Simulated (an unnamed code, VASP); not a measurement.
# TaNb3F2 in VASP and in the unnamed code

```
Ta Nb F
1.0
     4.68802    0.00000    0.00000
    -2.34401    4.05994    0.00000
     0.00000    0.00000    8.61669
Ta Nb F
1 3 2
Direct
  0.00000 0.00000 0.00000
  0.33333 0.66667 0.50000
  0.66667 0.33333 0.50000
  0.00000 0.00000 0.50000
  0.00000 0.00000 0.78006
  0.00000 0.00000 0.21994
```

Alike in both runs: functional PBE; k mesh 6 × 6 × 4; occupations gaussian, width 0.1 eV; no spin polarisation.

The unnamed code relaxed the structure, and its values are those at the end. VASP's run is a single point on that final structure, the one shown.

|  | VASP | unnamed code |
| --- | --- | --- |
| version | VASP 6.6.1 | unnamed code |
| potentials or method | VASP PAW PBE potentials, release 64 (Ta_sv_GW, Nb_sv, F) | scalar-relativistic, plane waves, PAW |
| plane-wave cutoff (eV) | 700 | 420 |
| valence electrons in the cell | 66 | 66 |

|  | VASP | unnamed code | unnamed code less VASP |
| --- | --- | --- | --- |
| gap on the k mesh at the Fermi level (eV) | none | none | - |
| pressure (GPa) | -0.1 | 0.1 | +0.12 |
| rms of the force components (eV/Å) | 0.042 | 0.003 | -0.0382 |

A gap of «none» marks a metal or a gap that the smearing closes. The functional is the same, so the differences come from potentials, cutoffs and numerics.

Spin-orbit coupling is off throughout.

Cost of the runs:

|  | VASP | unnamed code |
| --- | --- | --- |
| wall time | not given | 102 s |
| run on | 1 core | 1 thread |
| processor | AMD EPYC 7R13 (Zen 3) | Intel Xeon at 2.7 GHz |
| launch command | `mpirun -np 1 vasp_std > vasp.out` | `dft run input.yaml --threads 1 --pin off --max-ram 2560MiB --backend cpu --events-out ev --progress --plain --runs-dir out` |

Each run was timed once on a host shared with other jobs, which can slow it. The unnamed code's time covers its whole relaxation, of 13 steps. The unnamed code was a development build.
